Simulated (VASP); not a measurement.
# Zr2BN3 (P-4m2) in VASP: notebook

Zr2BN3 is run at these levels: PBE; tasks: single point.

All numbers are computed with VASP 6.6.1; they aren't measurements. Logs are shortened: lines on timing, memory, paths and dates and some standing lists are left out, and cuts for length are marked.

## (1) The cell of the first run

It takes space group P-4m2 (No. 115, tetragonal). Conventional cell: a = 3.063 Å, b = 3.063 Å, c = 6.787 Å, α = 90.00°, β = 90.00°, γ = 90.00°. Within 2.9 Å of Zr (site symmetry 2mm) lie 7 N at 2.21 to 2.52 Å and 2 B at 2.52 Å. B (site symmetry -4m2) has 8 N at 2.17 to 2.90 Å and 4 Zr at 2.52 Å within 2.9 Å. N (site symmetry -4m2) has 4 B at 2.17 Å and 4 Zr at 2.52 Å and 4 N at 2.90 Å within 2.9 Å. Within 2.9 Å of N (site symmetry 2mm) lie 5 Zr at 2.21 to 2.32 Å and 6 N at 2.86 to 2.90 Å and 2 B at 2.90 Å.

The cell was generated, and may not be a known phase.

## (2) Single point, PBE, collinear spin

Contents of INCAR:

```
SYSTEM = Zr2BN3
ALGO = Normal
EDIFF = 1E-6
ENCUT = 600
GGA = PE
GGA_COMPAT = .False.
ISIF = 2
ISMEAR = 0
ISPIN = 2
LASPH = .True.
LCHARG = .True.
LELF = .True.
LMAXMIX = 4
LORBIT = 11
LREAL = .False.
LVHAR = .True.
LWAVE = .False.
MAGMOM = 1 1 0 0 0 0
NBANDS = 34
NELM = 200
PREC = Accurate
SIGMA = 0.1
```

Contents of KPOINTS:

```
k-points
0
Gamma
  6 6 4
  0 0 0
```

Contents of POSCAR:

```
Zr2BN3
1.0
    3.0630800906      0.0000000000      0.0000000000
    0.0000000000      3.0630800906      0.0000000000
    0.0000000000      0.0000000000      6.7871571250
Zr B N
2 1 3
Direct
    0.0000000000      0.5000000000      0.7045919755
    0.5000000000      0.0000000000      0.2954080245
    0.0000000000      0.0000000000      0.0000000000
    0.5000000000      0.5000000000      0.0000000000
    0.0000000000      0.5000000000      0.3622696115
    0.5000000000      0.0000000000      0.6377303885
```

Potentials or basis: VASP PAW PBE potentials, release 64 (Zr_sv, B, N).

On the command line:

```sh
cat potpaw_PBE.64/Zr_sv/POTCAR potpaw_PBE.64/B/POTCAR potpaw_PBE.64/N/POTCAR > POTCAR
mpirun -np 1 vasp_std > vasp.out
```

OUTCAR:

```text
SYSTEM = Zr2BN3
   EDIFF = 1E-6
   ENCUT = 600
   GGA = PE
   ISIF = 2
   ISMEAR = 0
   ISPIN = 2
   LASPH = .True.
   LORBIT = 11
   LREAL = .False.
   NELM = 200
   PREC = Accurate

 ion  position               nearest neighbor table
   1  0.000  0.500  0.705-   6 2.21   6 2.21   6 2.21   6 2.21   5 2.32   3 2.52   4 2.52   4 2.52
                             3 2.52   2 3.52   2 3.52   2 3.52   2 3.52
   2  0.500  0.000  0.295-   5 2.21   5 2.21   5 2.21   5 2.21   6 2.32   3 2.52   3 2.52   4 2.52
                             4 2.52   1 3.52   1 3.52   1 3.52   1 3.52
   3  0.000  0.000  0.000-   1 2.52   2 2.52   1 2.52   2 2.52
   4  0.500  0.500  0.000-   1 2.52   2 2.52   2 2.52   1 2.52
   5  0.000  0.500  0.362-   2 2.21   2 2.21   2 2.21   2 2.21   1 2.32
   6  0.500  0.000  0.638-   1 2.21   1 2.21   1 2.21   1 2.21   2 2.32

  LATTYP: Found a simple tetragonal cell.
 ALAT       =     3.0630800906
 C/A-ratio  =     2.2157948615

  Lattice vectors:

 A1 = (   3.0630800906,   0.0000000000,   0.0000000000)
 A2 = (   0.0000000000,   3.0630800906,   0.0000000000)
 A3 = (   0.0000000000,   0.0000000000,   6.7871571250)

Analysis of symmetry for initial positions (statically):
=====================================================================
 Subroutine PRICEL returns:
 Original cell was already a primitive cell.

 Routine SETGRP: Setting up the symmetry group for a
 simple tetragonal supercell.

 Subroutine GETGRP returns: Found  8 space group operations
 (whereof  8 operations were pure point group operations)
 out of a pool of 16 trial point group operations.

The static configuration has the point symmetry D_2d.

Analysis of symmetry for dynamics (positions and initial velocities):
=====================================================================
 Subroutine PRICEL returns:
 Original cell was already a primitive cell.

 Routine SETGRP: Setting up the symmetry group for a
 simple tetragonal supercell.

 Subroutine GETGRP returns: Found  8 space group operations
 (whereof  8 operations were pure point group operations)
 out of a pool of 16 trial point group operations.

The dynamic configuration has the point symmetry D_2d.

Analysis of structural, dynamic, and magnetic symmetry:
=====================================================================
 Subroutine PRICEL returns:
 Original cell was already a primitive cell.

 Routine SETGRP: Setting up the symmetry group for a
 simple tetragonal supercell.

 Subroutine GETGRP returns: Found  8 space group operations
 (whereof  8 operations were pure point group operations)
 out of a pool of 16 trial point group operations.

The overall configuration has the point symmetry D_2d.

 Subroutine INISYM returns: Found  8 space group operations
 (whereof  8 operations are pure point group operations),
 and found     1 'primitive' translations

----------------------------------------------------------------------------------------

                                     Primitive cell

  volume of cell :      63.6802

  direct lattice vectors                    reciprocal lattice vectors
     3.063080091  0.000000000  0.000000000     0.326468773  0.000000000  0.000000000
     0.000000000  3.063080091  0.000000000     0.000000000  0.326468773  0.000000000
     0.000000000  0.000000000  6.787157125     0.000000000  0.000000000  0.147337093

  length of vectors
     3.063080091  3.063080091  6.787157125     0.326468773  0.326468773  0.147337093

  position of ions in fractional coordinates (direct lattice)
     0.000000000  0.500000000  0.704591976
     0.500000000  0.000000000  0.295408024
     0.000000000  0.000000000  0.000000000
     0.500000000  0.500000000  0.000000000
     0.000000000  0.500000000  0.362269611
     0.500000000  0.000000000  0.637730389

  ion indices of the primitive-cell ions
   primitive index   ion index
                 1           1
                 2           2
                 3           3
                 4           4
                 5           5
                 6           6

----------------------------------------------------------------------------------------

 KPOINTS: k-points

Automatic generation of k-mesh.
 Grid dimensions read from file:
 generate k-points for:    6    6    4

 Generating k-lattice:

  Cartesian coordinates                     Fractional coordinates (reciprocal lattice)
     0.054411462  0.000000000  0.000000000     0.166666667  0.000000000  0.000000000
     0.000000000  0.054411462  0.000000000     0.000000000  0.166666667  0.000000000
     0.000000000  0.000000000  0.036834273     0.000000000  0.000000000  0.250000000

  Length of vectors
     0.054411462  0.054411462  0.036834273

  Shift w.r.t. Gamma in fractional coordinates (k-lattice)
     0.000000000  0.000000000  0.000000000

 Subroutine IBZKPT returns following result:
 ===========================================

 Found     30 irreducible k-points:

 Following reciprocal coordinates:
            Coordinates               Weight
  0.000000  0.000000  0.000000      1.000000
  0.166667  0.000000  0.000000      4.000000
  0.333333  0.000000  0.000000      4.000000
  0.500000  0.000000  0.000000      2.000000
  0.166667  0.166667  0.000000      4.000000
  0.333333  0.166667  0.000000      8.000000
[... 16 lines left out ...]
  0.333333  0.000000  0.500000      4.000000
  0.500000  0.000000  0.500000      2.000000
 [... further k-points ...]
   k-points           NKPTS =     30   k-points in BZ     NKDIM =     30   number of bands    NBANDS=     34
   number of dos      NEDOS =    301   number of ions     NIONS =      6
   total plane-waves  NPLWV =  31104
   dimension x,y,z NGX =    24 NGY =   24 NGZ =   54
   dimension x,y,z NGXF=    48 NGYF=   48 NGZF=  108
   ions per type =               2   1   3
   NGX,Y,Z   is equivalent  to a cutoff of  13.03, 13.03, 13.23 a.u.
   NGXF,Y,Z  is equivalent  to a cutoff of  26.05, 26.05, 26.45 a.u.
 SYSTEM =  Zr2BN3
   PREC   = accura    normal or accurate (medium, high low for compatibility)
   ISTART =      0    job   : 0-new  1-cont  2-samecut
   ICHARG =      2    charge: 1-file 2-atom 10-const
   ISPIN  =      2    spin polarized calculation?
   LNONCOLLINEAR =      F non collinear calculations
   LSORBIT =      F    spin-orbit coupling
[... 17 lines left out ...]
   EFERMI =   0.00;   METHOD = LEGACY
   ISMEAR =     0;   SIGMA  =   0.10  broadening in eV -4-tet -1-fermi 0-gaus
   EFERMI_NEDOS =   21; number of points for ismear=-14 and -15
   IALGO  =     38    algorithm
   IMIX   =      4    mixing-type and parameters
     AMIX     =   0.40;   BMIX     =  1.00
     AMIX_MAG =   1.60;   BMIX_MAG =  1.00
  volume/ion in A,a.u.               =      10.61        71.62
  Fermi-wavevector in a.u.,A,eV,Ry     =   1.425027  2.692910 27.629373  2.030702
  Thomas-Fermi vector in A             =   2.545455
   LORBIT       =     11    0 simple, 1 ext, 2 COOP (PROOUT), +10 PAW based schemes
   GGA     = PE    functional components
   LHFCALC =     F    Hartree Fock is set to
   AEXX    =    0.0000 exact exchange contribution
   IVDW    =     0    specifies the selected vdW correction
   LEPSILON=     F    determine dielectric tensor
   LRPA    =     F    only Hartree local field effects (RPA)
 spin polarized calculation
 Gauss-broadening in eV      SIGMA  =   0.10
  energy-cutoff  :      600.00
  volume of cell :       63.68
 maximum number of plane-waves:      2152
   NGX = 13   NGY = 13   NGZ = 27

 number of electron      42.0000003 magnetization       0.0012091

 Free energy of the ion-electron system (eV)
  ---------------------------------------------------
  ext. energy  EPLUGINS =         0.00000000
  ---------------------------------------------------
  free energy    TOTEN  =       -52.11744077 eV

  energy without entropy =      -52.10648157  energy(sigma->0) =      -52.11196117

 E-fermi :   8.9747     XC(G=0): -12.3650

 val. band max:        8.9620968256   @ k =   0.3333   0.3333   0.0000
 cond. band min:       8.9773144341   @ k =   0.5000   0.1667   0.2500
 fundamental gap:      0.0152176085
 Fermi energy:         8.9747192202

 spin component 1

 k-point     1 :       0.0000    0.0000    0.0000
  band No.  band energies     occupation
      1     -39.0579      1.00000
      2     -39.0193      1.00000
      3     -17.4980      1.00000
      4     -17.0660      1.00000
      5     -16.7812      1.00000
      6     -16.7812      1.00000
[... 25 lines left out ...]
     32      15.5364      0.00000
     33      16.6991      0.00000

 k-point     2 :       0.1667    0.0000    0.0000
  band No.  band energies     occupation
      1     -39.0327      1.00000
      2     -38.9991      1.00000
      3     -17.4524      1.00000
      4     -17.1061      1.00000
      5     -17.0043      1.00000
      6     -16.9743      1.00000
[... 25 lines left out ...]
     32      15.7708      0.00000
     33      16.5434      0.00000
[... 754 lines left out ...]
     32      16.2644      0.00000
     33      17.4246      0.00000

 k-point    24 :       0.5000    0.0000    0.5000
  band No.  band energies     occupation
      1     -38.9474      1.00000
      2     -38.9469      1.00000
      3     -17.8050      1.00000
      4     -17.7903      1.00000
      5     -17.1134      1.00000
      6     -17.1097      1.00000
[... 25 lines left out ...]
     32      16.1316      0.00000
     33      18.3377      0.00000

 [... further k-points ...]

 spin component 2

 k-point     1 :       0.0000    0.0000    0.0000
  band No.  band energies     occupation
      1     -39.0579      1.00000
      2     -39.0192      1.00000
      3     -17.4979      1.00000
      4     -17.0659      1.00000
      5     -16.7812      1.00000
      6     -16.7812      1.00000
[... 25 lines left out ...]
     32      15.5366      0.00000
     33      16.6994      0.00000

 k-point     2 :       0.1667    0.0000    0.0000
  band No.  band energies     occupation
      1     -39.0327      1.00000
      2     -38.9991      1.00000
      3     -17.4523      1.00000
      4     -17.1060      1.00000
      5     -17.0043      1.00000
      6     -16.9742      1.00000
[... 25 lines left out ...]
     32      15.7709      0.00000
     33      16.5436      0.00000
[... 754 lines left out ...]
     32      16.2647      0.00000
     33      17.4247      0.00000

 k-point    24 :       0.5000    0.0000    0.5000
  band No.  band energies     occupation
      1     -38.9474      1.00000
      2     -38.9469      1.00000
      3     -17.8049      1.00000
      4     -17.7902      1.00000
      5     -17.1133      1.00000
      6     -17.1096      1.00000
[... 25 lines left out ...]
     32      16.1319      0.00000
     33      18.3378      0.00000

 [... further k-points ...]

 [bands above 33 left out]

------------------------ aborting loop because EDIFF is reached ----------------------------------------

  FORCE on cell =-STRESS in cart. coord.  units (eV):
  Direction    XX          YY          ZZ          XY          YZ          ZX
  --------------------------------------------------------------------------------------
  -------------------------------------------------------------------------------------
  Total       -0.0544779     -0.0544779     -0.1148454      0.0000000      0.0000000     -0.0000000
  in kB       -1.3706482     -1.3706482     -2.8894789      0.0000000      0.0000000     -0.0000000
  external PRESSURE =      -1.8769251 kB  Pullay stress =       0.0000000 kB

 VOLUME and BASIS-vectors are now :
 -----------------------------------------------------------------------------
  energy-cutoff  :      600.00
  volume of cell :       63.68
      direct lattice vectors                 reciprocal lattice vectors
     3.063080091  0.000000000  0.000000000     0.326468773  0.000000000  0.000000000
     0.000000000  3.063080091  0.000000000     0.000000000  0.326468773  0.000000000
     0.000000000  0.000000000  6.787157125     0.000000000  0.000000000  0.147337093

 POSITION                                       TOTAL-FORCE (eV/Angst)
 -----------------------------------------------------------------------------------
      0.00000      1.53154      4.78218         0.000000     -0.000000      0.001176
      1.53154      0.00000      2.00498         0.000000     -0.000000     -0.001176
      0.00000      0.00000      0.00000         0.000000     -0.000000      0.000000
      1.53154      1.53154      0.00000         0.000000      0.000000      0.000000
      0.00000      1.53154      2.45878         0.000000     -0.000000      0.002809
      1.53154      0.00000      4.32838        -0.000000     -0.000000     -0.002809
 -----------------------------------------------------------------------------------
    total drift:                                0.000000     -0.000000     -0.000000

  FREE ENERGIE OF THE ION-ELECTRON SYSTEM (eV)
  ---------------------------------------------------
  free  energy   TOTEN  =       -52.1174407692 eV

  energy  without entropy=      -52.1064815716  energy(sigma->0) =      -52.11196117

 total charge

# of ion       s       p       d       tot
------------------------------------------
    1        2.181   6.054   1.627   9.862
    2        2.181   6.054   1.627   9.862
    3        0.723   0.798   0.000   1.521
    4        1.274   2.212   0.000   3.486
    5        1.259   2.468   0.000   3.727
    6        1.259   2.468   0.000   3.727
--------------------------------------------------
tot          8.876  20.056   3.254  32.186

 magnetization (x)

# of ion       s       p       d       tot
------------------------------------------
    1        0.000   0.000   0.000   0.000
    2        0.000   0.000   0.000   0.000
    3        0.000   0.000   0.000   0.000
    4       -0.000  -0.000   0.000  -0.000
    5        0.000   0.000   0.000   0.000
    6        0.000   0.000   0.000   0.000
--------------------------------------------------
tot          0.000   0.000   0.000   0.000
```

It took 3.9 min on 1 thread of AMD EPYC 9755, shared host; peak memory 0.24 GiB.

Results:

```yaml
Free_energy: -52.1174 eV
Pressure: -0.2 GPa
Band_gap_on_the_k_mesh: zero (filled and empty bands overlap)
Net_moment: 0.00 μB per cell
Valence_electrons_inside_the_program's_atomic_spheres: Zr 9.86; B 1.52; N 3.49, 3.73 (each value once)
```

Forces in eV/Å, atoms in the order of the input:
```
Zr   0.000  0.000  0.001
Zr   0.000  0.000 -0.001
B    0.000  0.000  0.000
N    0.000  0.000  0.000
N    0.000  0.000  0.003
N    0.000  0.000 -0.003
```

Levels at points of the mesh, in eV from the Fermi level:
Spin up:
```csv
k point,band 18,band 19,band 20,band 21,band 22,band 23,band 24,band 25
"(0.00, 0.00, 0.00)",-1.71,-1.50,-0.33,-0.33,0.07,0.39,4.16,4.16
"(0.50, 0.00, 0.00)",-3.00,-1.30,-1.05,0.74,1.98,1.98,2.15,4.36
"(0.50, 0.50, 0.00)",-2.51,-2.51,-1.23,-1.15,-1.00,3.85,5.25,5.99
"(0.00, 0.00, 0.50)",-1.84,-1.75,-0.79,-0.32,-0.32,0.92,3.64,4.17
"(0.50, 0.00, 0.50)",-2.81,-1.55,-1.18,-0.11,2.23,2.32,2.65,4.67
"(0.50, 0.50, 0.50)",-1.78,-1.78,-1.15,-1.13,-0.87,4.24,5.26,5.26
```
Spin down:
| k point | band 18 | band 19 | band 20 | band 21 | band 22 | band 23 | band 24 | band 25 |
| --- | --- | --- | --- | --- | --- | --- | --- | --- |
| (0.00, 0.00, 0.00) | -1.71 | -1.50 | -0.33 | -0.33 | 0.07 | 0.40 | 4.16 | 4.16 |
| (0.50, 0.00, 0.00) | -3.00 | -1.30 | -1.05 | 0.74 | 1.98 | 1.98 | 2.15 | 4.36 |
| (0.50, 0.50, 0.00) | -2.51 | -2.51 | -1.23 | -1.15 | -0.99 | 3.85 | 5.25 | 5.99 |
| (0.00, 0.00, 0.50) | -1.84 | -1.75 | -0.79 | -0.32 | -0.32 | 0.92 | 3.64 | 4.17 |
| (0.50, 0.00, 0.50) | -2.81 | -1.55 | -1.18 | -0.11 | 2.23 | 2.32 | 2.65 | 4.67 |
| (0.50, 0.50, 0.50) | -1.78 | -1.78 | -1.15 | -1.13 | -0.87 | 4.24 | 5.26 | 5.26 |

## (3) Single point, PBE

Contents of INCAR:

```
SYSTEM = Zr2BN3
ALGO = Normal
EDIFF = 1E-6
ENCUT = 600
GGA = PE
GGA_COMPAT = .False.
ISIF = 2
ISMEAR = 0
LASPH = .True.
LCHARG = .False.
LREAL = .False.
LWAVE = .False.
NBANDS = 54
NELM = 120
PREC = Accurate
SIGMA = 0.2
```

Contents of KPOINTS:

```
k-points
0
Gamma
  8 4 4
  0 0 0
```

Contents of POSCAR:

```
Zr2BN3
1.0
    0.0000000000     -3.0652983895      0.0000000000
   -6.1305967789      0.0000000000      0.0000000000
    0.0000000000      0.0000000000     -6.7637008420
Zr B N
4 2 6
Direct
    0.5000000000      0.5000000000      0.2948114768
    0.5000000000      0.0000000000      0.2948114768
    1.0000000000      0.7500000000      0.7051885232
    1.0000000000      0.2500000000      0.7051885232
    1.0000000000      0.5000000000      1.0000000000
    1.0000000000      0.0000000000      1.0000000000
    0.5000000000      0.7500000000      1.0000000000
    0.5000000000      0.2500000000      1.0000000000
    0.5000000000      1.0000000000      0.6381327389
    0.5000000000      0.5000000000      0.6381327389
    1.0000000000      0.7500000000      0.3618672611
    1.0000000000      0.2500000000      0.3618672611
```

Potentials or basis: VASP PAW PBE potentials, release 64 (Zr_sv, B, N).

On the command line:

```sh
cat potpaw_PBE.64/Zr_sv/POTCAR potpaw_PBE.64/B/POTCAR potpaw_PBE.64/N/POTCAR > POTCAR
mpirun -np 1 vasp_std > vasp.out
```

It took 11 min on 1 thread of AMD EPYC 9755, shared host; peak memory 0.4 GiB.

The run converged. Its results:

| Item | Value |
| --- | --- |
| Free energy | -104.2644 eV |
| Pressure | 0.2 GPa |
| Largest force | 0.062 eV/Å |
| Band gap on the k mesh | zero (bands 42 and 43 overlap by 1.29 eV) |

Forces in eV/Å, atoms in the order of the input:
```
Zr   0.000  0.000 -0.062
Zr   0.000  0.000 -0.062
Zr   0.000  0.000  0.062
Zr   0.000  0.000  0.062
B    0.000  0.000  0.000
B    0.000  0.000  0.000
N    0.000  0.000  0.000
N    0.000  0.000  0.000
N    0.000  0.000  0.038
N    0.000  0.000  0.038
N    0.000  0.000 -0.038
N    0.000  0.000 -0.038
```

Stress tensor (GPa, compression positive):
```
0.07 0.00 0.00
0.00 0.07 0.00
0.00 0.00 0.55
```

Levels at points of the mesh, in eV from the Fermi level:
| k point | band 38 | band 39 | band 40 | band 41 | band 42 | band 43 | band 44 | band 45 | band 46 | band 47 |
| --- | --- | --- | --- | --- | --- | --- | --- | --- | --- | --- |
| (0.00, 0.00, 0.00) | -1.31 | -1.04 | -0.34 | -0.34 | 0.10 | 0.43 | 0.75 | 1.93 | 1.96 | 2.13 |
| (0.50, 0.00, 0.00) | -1.31 | -1.23 | -1.15 | -1.04 | -1.02 | 0.75 | 1.93 | 1.96 | 2.13 | 3.88 |
| (0.00, 0.50, 0.00) | -2.14 | -0.52 | -0.52 | -0.21 | -0.21 | 0.84 | 0.84 | 2.44 | 2.44 | 3.21 |
| (0.50, 0.50, 0.00) | -2.24 | -2.02 | -2.02 | -1.08 | -1.08 | -0.02 | -0.02 | 3.38 | 3.38 | 4.65 |
| (0.00, 0.00, 0.50) | -1.54 | -1.19 | -0.78 | -0.33 | -0.33 | -0.10 | 0.96 | 2.19 | 2.30 | 2.63 |
| (0.50, 0.00, 0.50) | -1.54 | -1.19 | -1.16 | -1.14 | -0.89 | -0.10 | 2.19 | 2.30 | 2.63 | 4.29 |
| (0.00, 0.50, 0.50) | -1.91 | -1.65 | -1.65 | -0.01 | -0.01 | 0.39 | 0.39 | 2.95 | 2.95 | 3.00 |
| (0.50, 0.50, 0.50) | -1.88 | -1.52 | -1.52 | -1.28 | -1.28 | -0.66 | -0.66 | 3.74 | 3.74 | 4.42 |

The gap in the log of VASP goes by the Fermi energy; the results here count the filled bands.